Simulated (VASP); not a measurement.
# Si62As (a cell with a defect) in VASP: single point with LDA

Aim: the single point of Si62As (a cell with a defect) with LDA.

Everything below comes from runs of VASP 6.6.1. Logs are shortened: lines on timing, memory, paths and dates and some standing lists are left out, and cuts for length are marked.

## 1. The cell of the first run

The cell holds a defect, 63 atoms: a = 10.860 Å, b = 10.860 Å, c = 10.860 Å, α = 90.00°, β = 90.00°, γ = 90.00°.

## 2. Single point, LDA, collinear spin

INCAR

```
SYSTEM = Si62As
  ALGO = Normal
  EDIFF = 1E-6
  ENCUT = 520
  ISIF = 2
  ISMEAR = 0
  ISPIN = 2
  LASPH = .True.
  LCHARG = .False.
  LORBIT = 11
  LREAL = Auto
  LWAVE = .False.
  MAGMOM = 0 0 0 0 0 0 0 0 0 0 0 0 0 0 0 0 0 0 0 0 0 0 0 0 0 0 0 0 0 0 0 0 0 0 0 0 0 0 0 0 0 0 0 0 0 0 0 0 0 0 0 0 0 0 0 0 0 0 0 0 0 0 1
  NBANDS = 168
  NELECT = 255.0
  NELM = 150
  PREC = Accurate
  SIGMA = 0.05
```

KPOINTS

```
k-points
0
Gamma
  1 1 1
  0 0 0
```

POSCAR

```
Si62As
1.0
   10.8600000000      0.0000000000      0.0000000000
    0.0000000000     10.8600000000      0.0000000000
    0.0000000000      0.0000000000     10.8600000000
Si As
62 1
Direct
    0.5008937329      0.0001147964     -0.0001745427
    0.6255918225      0.1242878387      0.1259502949
    0.7490013028      0.2521204334      0.0008627796
    0.8781769508      0.3746090396      0.1242708961
    0.7524300850     -0.0030086889      0.2501922219
    0.8740515999      0.1237992247      0.3760398499
   -0.0003922502     -0.0011834957     -0.0009934959
    0.1259605686      0.1230351878      0.1242597908
    0.2495980844      0.2502111476      0.0004847354
    0.3775108594      0.3742403477      0.1242145101
    0.5015234434      0.5004090079     -0.0020087304
    0.6283529644      0.6233923633      0.1246810919
    0.7501409116      0.7490156857     -0.0012215664
    0.8760267037      0.8715220862      0.1252813039
    0.2510323822     -0.0013480362      0.2505676760
    0.3717465179      0.1263558016      0.3778563999
    0.5006886082      0.2476106382      0.2515448003
    0.6279884297      0.3752166446      0.3743829730
    0.7545599109      0.4991211193      0.2494523171
    0.5000005952     -0.0002465103      0.4994195081
    0.6256787955      0.1235665445      0.6245068435
    0.7503638360      0.2481161636      0.4996688723
    0.8758600888      0.3750744251      0.6220806088
    0.7506279117     -0.0004489226      0.7501325431
    0.8722144760      0.1263427759      0.8781482254
    0.0018426001      0.4993108354     -0.0024054876
    0.1248570947      0.6232163266      0.1254208407
    0.2474624376      0.7515302798      0.0026699412
    0.3773922869      0.8748291331      0.1266690208
    0.0008992368      0.2464888801      0.2495396304
    0.1259660584      0.3748166966      0.3721069802
    0.2526328640      0.4992459428      0.2483864547
    0.3749144583      0.6245643904      0.3761270667
    0.5032803289      0.7458410346      0.2511399757
    0.6233479643      0.8769078377      0.3751724621
   -0.0003854120     -0.0030575581      0.4979537396
    0.1242226906      0.1243102867      0.6246146867
    0.2493632714      0.2523025514      0.5012426521
    0.3791778482      0.3768959830      0.6244498385
    0.5055361567      0.5032581952      0.4982106303
    0.6254887584      0.6323538921      0.6253883603
    0.8743135853      0.8759977413      0.6265706178
    0.2503905678     -0.0000063325      0.7491036256
    0.3730254688      0.1255467421      0.8769745171
    0.5005687056      0.2477445806      0.7497461546
    0.6257518048      0.3767610974      0.8712561286
    0.7520944792      0.5028048219      0.7449189741
    0.8740147628      0.6245241097      0.8752390619
   -0.0015037615      0.7439601211      0.2516026855
    0.1245999376      0.8717127000      0.3741170121
    0.0004143522      0.4994516921      0.4952951161
    0.1253619589      0.6235159006      0.6217243556
    0.2511983080      0.7490934877      0.4997818776
    0.3756579657      0.8744401401      0.6253021898
   -0.0011784683      0.2476905345      0.7496178820
    0.1260175476      0.3744035904      0.8726873505
    0.2520316178      0.5003794850      0.7484387589
    0.3708683026      0.6264291664      0.8790491960
    0.4985733927      0.7483005438      0.7517176038
    0.6246700795      0.8746152053      0.8746229325
   -0.0008870212      0.7458991433      0.7470907057
    0.1235780853      0.8750115979      0.8727963726
    0.8592839541      0.6365911060      0.3903029823
```

Potentials or basis: VASP PAW LDA potentials, release 64 (Si, As).

Launch:

```
$ cat potpaw_LDA.64/Si/POTCAR potpaw_LDA.64/As/POTCAR > POTCAR
$ mpirun -np 1 vasp_gam > vasp.out
```

OUTCAR:

```text
SYSTEM = Si62As
   EDIFF = 1E-6
   ENCUT = 520
   ISIF = 2
   ISMEAR = 0
   ISPIN = 2
   LASPH = .True.
   LORBIT = 11
   LREAL = Auto
   NELECT = 255.0
   NELM = 150
   PREC = Accurate

 ion  position               nearest neighbor table
   1  0.501  0.000  1.000-  60 2.35   2 2.35  29 2.36  44 2.36
   2  0.626  0.124  0.126-  17 2.34   1 2.35   3 2.36   5 2.37
   3  0.749  0.252  0.001-  25 2.33   4 2.35   2 2.36  46 2.37
   4  0.878  0.375  0.124-  19 2.34  26 2.35   3 2.35  30 2.36
   5  0.752  0.997  0.250-  14 2.34  35 2.35   6 2.35   2 2.37
   6  0.874  0.124  0.376-  22 2.33   5 2.35  36 2.35  30 2.36
[... 54 lines left out ...]
  61  0.999  0.746  0.747-  52 2.35  48 2.35  42 2.36  62 2.38
  62  0.124  0.875  0.873-   7 2.34  43 2.35  28 2.37  61 2.38
  63  0.859  0.637  0.390-  19 2.42  51 2.42  49 2.43

  LATTYP: Found a simple cubic cell.
 ALAT       =    10.8600000000

  Lattice vectors:

 A1 = (  10.8600000000,   0.0000000000,   0.0000000000)
 A2 = (   0.0000000000,  10.8600000000,   0.0000000000)
 A3 = (   0.0000000000,   0.0000000000,  10.8600000000)

Analysis of symmetry for initial positions (statically):
=====================================================================
 Subroutine PRICEL returns:
 Original cell was already a primitive cell.

 Routine SETGRP: Setting up the symmetry group for a
 simple cubic supercell.

 Subroutine GETGRP returns: Found  1 space group operations
 (whereof  1 operations were pure point group operations)
 out of a pool of 48 trial point group operations.

The static configuration has the point symmetry C_1 .

Analysis of symmetry for dynamics (positions and initial velocities):
=====================================================================
 Subroutine PRICEL returns:
 Original cell was already a primitive cell.

 Routine SETGRP: Setting up the symmetry group for a
 simple cubic supercell.

 Subroutine GETGRP returns: Found  1 space group operations
 (whereof  1 operations were pure point group operations)
 out of a pool of 48 trial point group operations.

The dynamic configuration has the point symmetry C_1 .

Analysis of structural, dynamic, and magnetic symmetry:
=====================================================================
 Subroutine PRICEL returns:
 Original cell was already a primitive cell.

 Routine SETGRP: Setting up the symmetry group for a
[... 244 lines left out ...]

 Free energy of the ion-electron system (eV)
  ---------------------------------------------------
  ext. energy  EPLUGINS =         0.00000000
  ---------------------------------------------------
  free energy    TOTEN  =      -353.16765721 eV

  energy without entropy =     -353.10015059  energy(sigma->0) =     -353.13390390

 E-fermi :   6.1746     XC(G=0):  -9.5813

 val. band max:        6.1603188219   @ k =   0.0000   0.0000   0.0000
 cond. band min:       6.2294523986   @ k =   0.0000   0.0000   0.0000
 fundamental gap:      0.0691335767
 Fermi energy:         6.1746147830

 spin component 1

 k-point     1 :       0.0000    0.0000    0.0000
  band No.  band energies     occupation
      1      -6.4600      1.00000
      2      -5.9250      1.00000
      3      -5.2685      1.00000
      4      -5.2657      1.00000
      5      -5.2365      1.00000
      6      -5.2350      1.00000
[... 131 lines left out ...]
    138       6.7615      0.00000
    139       6.8010      0.00000
 Fermi energy:         6.1746147830

 spin component 2

 k-point     1 :       0.0000    0.0000    0.0000
  band No.  band energies     occupation
      1      -6.4593      1.00000
      2      -5.9244      1.00000
      3      -5.2677      1.00000
      4      -5.2649      1.00000
      5      -5.2357      1.00000
      6      -5.2342      1.00000
[... 131 lines left out ...]
    138       6.7626      0.00000
    139       6.8026      0.00000
 [bands above 139 left out]

------------------------ aborting loop because EDIFF is reached ----------------------------------------

  FORCE on cell =-STRESS in cart. coord.  units (eV):
  Direction    XX          YY          ZZ          XY          YZ          ZX
  --------------------------------------------------------------------------------------
  -------------------------------------------------------------------------------------
  Total        7.8441703      6.6502984      7.7681179     -6.5488094      6.3668141     -7.8590449
  in kB        9.8122391      8.3188299      9.7171054     -8.1918777      7.9642205     -9.8308457
  external PRESSURE =       9.2827248 kB  Pullay stress =       0.0000000 kB

 VOLUME and BASIS-vectors are now :
 -----------------------------------------------------------------------------
  energy-cutoff  :      520.00
  volume of cell :     1280.82
      direct lattice vectors                 reciprocal lattice vectors
    10.860000000  0.000000000  0.000000000     0.092081031  0.000000000  0.000000000
     0.000000000 10.860000000  0.000000000     0.000000000  0.092081031  0.000000000
     0.000000000  0.000000000 10.860000000     0.000000000  0.000000000  0.092081031

 POSITION                                       TOTAL-FORCE (eV/Angst)
 -----------------------------------------------------------------------------------
      5.43971      0.00125     10.85810        -0.003366      0.008017      0.001395
      6.79393      1.34977      1.36782         0.010416     -0.006476      0.004449
      8.13415      2.73803      0.00937        -0.010558      0.005474      0.000796
      9.53700      4.06825      1.34958         0.007084     -0.009844     -0.002547
      8.17139     10.82733      2.71709         0.003480      0.002949      0.001224
      9.49220      1.34446      4.08379         0.001526      0.006845      0.003928
[... 55 lines left out ...]
      1.34206      9.50263      9.47857        -0.003411     -0.007839     -0.003847
      9.33182      6.91338      4.23869        -0.051899      0.034124      0.049573
 -----------------------------------------------------------------------------------
    total drift:                                0.003164     -0.031732      0.001987

  FREE ENERGIE OF THE ION-ELECTRON SYSTEM (eV)
  ---------------------------------------------------
  free  energy   TOTEN  =      -353.1676572094 eV

  energy  without entropy=     -353.1001505866  energy(sigma->0) =     -353.13390390

 total charge

# of ion       s       p       d       tot
------------------------------------------
    1        0.747   0.967   0.000   1.714
    2        0.754   0.951   0.000   1.704
    3        0.753   0.954   0.000   1.708
    4        0.753   0.965   0.000   1.718
    5        0.749   0.958   0.000   1.707
    6        0.746   0.971   0.000   1.718
[... 55 lines left out ...]
   62        0.756   0.948   0.000   1.704
   63        1.285   1.490   0.038   2.813
--------------------------------------------------
tot         47.915  60.777   0.038 108.730

 magnetization (x)

# of ion       s       p       d       tot
------------------------------------------
    1        0.000   0.000   0.000   0.000
    2        0.000   0.000   0.000   0.000
    3       -0.000   0.000   0.000   0.000
    4        0.000   0.000   0.000   0.000
    5        0.000   0.000   0.000   0.000
    6        0.000   0.000   0.000   0.000
[... 55 lines left out ...]
   62        0.000   0.000   0.000   0.000
   63       -0.000   0.000   0.000   0.000
--------------------------------------------------
tot          0.006   0.012   0.000   0.018
```

It took 17 min on 1 thread of Intel Xeon 8481C, shared host; peak memory 0.9 GiB.

Results:

- Free energy: -353.1677 eV
- Largest force: 0.079 eV/Å
- Net moment: 0.07 μB per cell
- Valence electrons inside the program's atomic spheres: Si 1.71, 1.70, 1.72, 1.69, 1.67 (each value once); As 2.81

Forces in eV/Å, atoms in the order of the input:
```
Si  -0.003  0.008  0.001
Si   0.010 -0.006  0.004
Si  -0.011  0.005  0.001
Si   0.007 -0.010 -0.003
Si   0.003  0.003  0.001
Si   0.002  0.007  0.004
Si   0.004  0.008 -0.009
Si   0.005 -0.004 -0.006
Si   0.002  0.004  0.003
Si  -0.001 -0.010 -0.004
Si  -0.001 -0.001 -0.005
Si   0.009  0.002  0.000
Si   0.008 -0.001  0.002
Si  -0.004 -0.003  0.006
Si   0.008  0.013 -0.009
Si   0.003  0.009 -0.001
Si  -0.008  0.000 -0.003
Si   0.001 -0.008  0.006
Si  -0.012 -0.017 -0.029
Si  -0.001 -0.003 -0.007
Si   0.003  0.006 -0.001
Si   0.000  0.004  0.001
Si  -0.002 -0.002  0.000
Si   0.008 -0.005 -0.008
Si   0.003  0.006  0.001
Si  -0.010  0.009  0.000
Si   0.006 -0.018 -0.005
Si   0.008  0.011 -0.010
Si   0.005 -0.003  0.006
Si  -0.004 -0.006  0.000
Si   0.002 -0.007 -0.002
Si   0.002  0.005  0.003
Si  -0.004  0.010  0.009
Si  -0.006 -0.004  0.002
Si  -0.006 -0.003  0.004
Si  -0.006 -0.001 -0.010
Si  -0.003 -0.007 -0.011
Si  -0.005  0.002  0.008
Si  -0.013 -0.002  0.004
Si   0.007  0.005 -0.005
Si   0.002 -0.019 -0.016
Si   0.002  0.011  0.007
Si  -0.003  0.004  0.001
Si   0.002  0.006  0.003
Si  -0.001  0.005  0.001
Si  -0.001 -0.003  0.012
Si   0.006  0.001 -0.005
Si  -0.002  0.006  0.010
Si   0.027  0.031 -0.027
Si  -0.007 -0.011  0.012
Si   0.028 -0.022  0.022
Si  -0.003  0.000 -0.011
Si  -0.001 -0.001 -0.007
Si  -0.004 -0.002 -0.002
Si  -0.002  0.000  0.000
Si   0.003 -0.013  0.002
Si   0.004  0.001  0.001
Si  -0.007 -0.016  0.010
Si   0.001  0.009 -0.004
Si   0.008 -0.003  0.005
Si  -0.004 -0.008  0.002
Si  -0.003 -0.008 -0.004
As  -0.052  0.034  0.050
```

Caveat: the k points lie up to 0.58 Å⁻¹ apart; the cell carries a net charge on a neutralising background, which shifts energy and pressure; the cell is charged against a uniform background, so pressure and absolute levels hang on convention.
